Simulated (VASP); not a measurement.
Input of a VASP 6.6.1 run:

INCAR

```
SYSTEM = WS2
PREC = Accurate
ENCUT = 500
EDIFF = 1E-6
ISMEAR = 0
SIGMA = 0.05
LREAL = .False.
LASPH = .True.
NELM = 200
ALGO = Normal
ISIF = 2
LWAVE = .False.
LCHARG = .False.
ISPIN = 2
MAGMOM = 0.05 -0.05 0 0 0 0
LORBIT = 11
LMAXMIX = 4
GGA = RE
NBANDS = 39
GGA_COMPAT = .False.
```

The input KPOINTS:

```
Automatic mesh
0
Gamma
  8 8 2
  0 0 0
```

File POSCAR:

```
WS2
1.0
    3.1791515407      0.0000000001      0.0000000000
   -1.5895757704      2.7532259967      0.0000000000
    0.0000000000      0.0000000000     12.8206067062
W S
2 4
Direct
    0.3333333333      0.6666666667      0.2500000000
    0.6666666667      0.3333333333      0.7500000000
    0.3333333333      0.6666666667      0.6272402290
    0.6666666667      0.3333333333      0.1272402972
    0.3333333333      0.6666666667      0.8727597710
    0.6666666667      0.3333333333      0.3727597028
```

Potentials or basis: VASP PAW PBE potentials, release 64 (W_sv, S).

Launch:

```sh
$ cat potpaw_PBE.64/W_sv/POTCAR potpaw_PBE.64/S/POTCAR > POTCAR
$ mpirun -np 1 vasp_std > vasp.out
```

(1) Estimate the pressure.

(2) Estimate the band gap on the k mesh.

## Answers

(1) 2.8 GPa.

(2) 1.36 eV (least direct gap 2.22 eV).

Caveat: the PAW data sets were made with another functional, which shifts forces and pressure a little; spin-orbit coupling is left out, which moves the levels of the heavy elements; this functional lacks dispersion, which binds layers or chains, so the pressure and a relaxed spacing across them are unreliable.

The revPBE single point behind this (6 atoms in its input) needed 6.2 min of wall time on one MPI rank of virtual AMD Turin. The host was shared with other jobs, which can slow a run.
